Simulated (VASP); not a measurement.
# LiSi3SbAsPd: single point with r2SCAN

Crystal: LiSi3SbAsPd.

```
Li Si Pd As Sb
1.0
    -4.21490    0.01127    0.00332
    -0.01091    4.05518    0.02323
     0.00669   -0.04842   -8.58650
Li Si Pd As Sb
1 3 1 1 1
Direct
  0.41197 0.29904 0.61246
  0.92158 0.24724 0.78638
  0.40470 0.76075 0.78787
  0.91754 0.68371 0.92658
  0.91419 0.70965 0.44048
  0.65266 0.97760 0.21741
  0.16046 0.46462 0.22470
```

| Property | Result |
| --- | --- |
| Program | VASP 6.6.1 |
| Task | single point |
| Functional | r2SCAN |
| Potentials or basis | VASP PAW PBE potentials, release 64 (Li_sv, Si, Pd, As, Sb) |
| Cutoff | 720 eV |
| k mesh | 4 × 5 × 2, shifted |
| Occupations | methfessel-paxton, width 0.0391 eV |
| Spin | no spin polarisation |
| Dipole correction | no |
| Further INCAR settings | ALGO = Normal; EDIFF = 1e-06; NBANDS = 26 |

The pressure is 1.0 GPa, the largest force is 3.651 eV/Å and the band gap on the k mesh is zero (an odd number of electrons rules out a gap without spin polarisation).

Forces in eV/Å, atoms in the order of the input:
```
Li  -0.052 -0.637  1.150
Si   0.036 -2.865  1.717
Si  -0.076  1.108 -0.032
Si   0.156  2.427 -2.723
Pd   1.123  1.160 -2.363
As   0.110 -0.008  0.198
Sb  -1.298 -1.185  2.053
```

Stress tensor (GPa, compression positive):
```
-1.44  1.28 -2.37
 1.28  3.43 -6.11
-2.37 -6.11  1.05
```

Levels at points of the mesh, in eV from the Fermi level:
```
           k point  band 14  band 15  band 16  band 17  band 18  band 19  band 20  band 21  band 22  band 23
(0.12, 0.10, 0.00)    -2.08    -1.70    -1.19    -0.25     0.02     0.77     1.66     2.13     2.75     2.99
```

Run time: 10 min on 1 thread of Intel(R) Xeon(R) Platinum 8259CL CPU @ 2.50GHz (Skylake/Cascade Lake), on a shared host, peak memory 0.47 GiB.

Caveat: the k points lie up to 0.37 Å⁻¹ apart, too coarse for converged energies and pressures of a metal; the PAW data sets were made with another functional, which shifts forces and pressure a little; spin-orbit coupling is left out, which moves the levels of the heavy elements.
